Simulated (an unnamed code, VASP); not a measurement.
One calculation of AlGa3N4, two programs

The input INCAR:

```
SYSTEM = AlGa3N4
PREC     = Accurate       ! precision mode
ENCUT    = 520            ! plane-wave cutoff, eV
EDIFF    = 1E-6           ! SCF threshold, eV
ISMEAR   = 0              ! smearing method
SIGMA    = 0.05           ! smearing width, eV
LREAL    = .FALSE.        ! projectors in reciprocal space
LASPH    = .TRUE.         ! aspherical terms in the spheres
NELM     = 80             ! most SCF steps
ALGO     = Normal         ! electronic algorithm
ISIF     = 2              ! what is computed and relaxed
LWAVE    = .FALSE.        ! write WAVECAR
LCHARG   = .FALSE.        ! write CHGCAR
GGA      = PS             ! functional
NBANDS   = 41             ! bands
```

File KPOINTS:

```
Automatic mesh
0
G
  6 6 6
  0 0 0
```

The input POSCAR:

```
AlGa3N4
1.0
    4.4676279261      0.0000000000      0.0000000000
    0.0000000000      4.4676279261      0.0000000000
    0.0000000000      0.0000000000      4.4676279261
Al Ga N
1 3 4
Direct
    0.0000000000      0.0000000000      0.0000000000
    0.5039568357      0.4960431643      0.0000000000
    0.5039568357     -0.0039568357      0.5000000000
    0.0039568357      0.4960431643      0.5000000000
    0.7550309220      0.7550309220      0.2449690780
    0.7550309220      0.2449690780      0.7550309220
    0.2449690780      0.7550309220      0.7550309220
    0.2449690780      0.2449690780      0.2449690780
```

Input for the unnamed code:

```yaml
crystal:
  lattice:
    - [4.4676279261, 0.0, 0.0]
    - [0.0, 4.4676279261, 0.0]
    - [0.0, 0.0, 4.4676279261]
  atoms:
    - { symbol: Al, position: [0.0, 0.0, 0.0] }
    - { symbol: Ga, position: [0.5039568357, 0.4960431643, 0.0] }
    - { symbol: Ga, position: [0.5039568357, -0.0039568357, 0.5] }
    - { symbol: Ga, position: [0.0039568357, 0.4960431643, 0.5] }
    - { symbol: "N", position: [0.755030922, 0.755030922, 0.244969078] }
    - { symbol: "N", position: [0.755030922, 0.244969078, 0.755030922] }
    - { symbol: "N", position: [0.244969078, 0.755030922, 0.755030922] }
    - { symbol: "N", position: [0.244969078, 0.244969078, 0.244969078] }
basis:
  ecutwfc: 420
kpoints:
  mp_grid: { grid: [6, 6, 6] }
hamiltonian:
  xc: pbesol
scf:
  occupations: { method: gaussian, width: 0.05 }
output:
  forces: true
  stress: true
  eigenvalues: true
```

Change from the starting cell: all Ga atoms moved +0.025 Å, as atom 2 along Cartesian [1 -1 0].

Alike in both runs: task single point; functional PBEsol; k mesh 6 × 6 × 6; occupations gaussian, width 0.05 eV; no spin polarisation.

```csv
,VASP,unnamed code
version,VASP 6.6.1,unnamed code
potentials or method,"VASP PAW PBE potentials, release 64 (Al, Ga_d, N)","scalar-relativistic, plane waves, PAW"
plane-wave cutoff (eV),520,420
valence electrons in the cell,62,62
```

VASP gave:

| Property | Result |
| --- | --- |
| gap on the k mesh at the Fermi level (eV) | 2.26 |
| least direct gap on the mesh (eV) | 2.26 |
| pressure (GPa) | -0.1 |
| traceless stress, the component that is largest in VASP (GPa) | -0.80 |
| rms of the force components (eV/Å) | 0.163 |

Question: Estimate the unnamed code's values.

Answer: gap on the k mesh at the Fermi level (eV): 2.24; least direct gap on the mesh (eV): 2.24; pressure (GPa): 0.0; traceless stress, the component that is largest in VASP (GPa): -0.82; rms of the force components (eV/Å): 0.165.

VASP's potentials were made for PBE, not for PBEsol. Atom by atom the forces differ by 0.004 eV/Å (rms over components).

Run times:

- unnamed code: 23 s of wall time on 2 threads of an Intel Xeon at 2.5 GHz (Skylake/Cascade Lake), started by `dft run input.yaml --threads 2 --pin off --max-ram 5120MiB --backend cpu --events-out ev --progress --plain --runs-dir out`.

Each run was timed once on a shared host, so it is rough. A time includes anything else that the run computed. The unnamed code was a development build. These times show the scale of the cost.
